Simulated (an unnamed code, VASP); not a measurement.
# TaN: VASP beside the unnamed code

```
Ta N
1.0
     2.93800    0.00000    0.00000
    -1.46900    2.54438    0.00000
     0.00000    0.00000    2.88300
Ta N
1 1
Cartesian
  0.0000 1.9213 0.9915
  0.0000 0.0000 0.0000
```

Alike in both runs: task single point; functional PBEsol; k mesh 18 × 18 × 16; occupations gaussian, width 0.15 eV; no spin polarisation.

|  | VASP | unnamed code |
| --- | --- | --- |
| version | VASP 6.6.1 | unnamed code |
| potentials or method | VASP PAW PBE potentials, release 64 (Ta_pv, N) | scalar-relativistic, plane waves, PAW |
| plane-wave cutoff (eV) | 520 | 420 |
| valence electrons in the cell | 16 | 18 |

|  | VASP | unnamed code | unnamed code less VASP |
| --- | --- | --- | --- |
| gap on the k mesh at the Fermi level (eV) | none | none | - |
| rms of the force components (eV/Å) | 4.718 | 4.634 | -0.0840 |

VASP's potentials were made for PBE, not for PBEsol. Atom by atom the forces differ by 0.084 eV/Å (rms over components). A gap of «none» marks a metal or a gap that the smearing closes. VASP's potentials hold 16 valence electrons a cell and the unnamed code's 18, so a difference there can come from the potentials and not from the codes.

Spin-orbit coupling is off throughout.

How long it took:

- unnamed code: 44 s of wall time on 1 thread of an Intel Xeon Platinum 8259CL (Skylake/Cascade Lake), started by `dft run input.yaml --threads 1 --pin off --max-ram 2560MiB --backend cpu --events-out ev --progress --plain --runs-dir out`.

Each run was timed once on a host shared with other jobs, which can slow it. A time includes anything else that the run computed. The unnamed code was a development build.
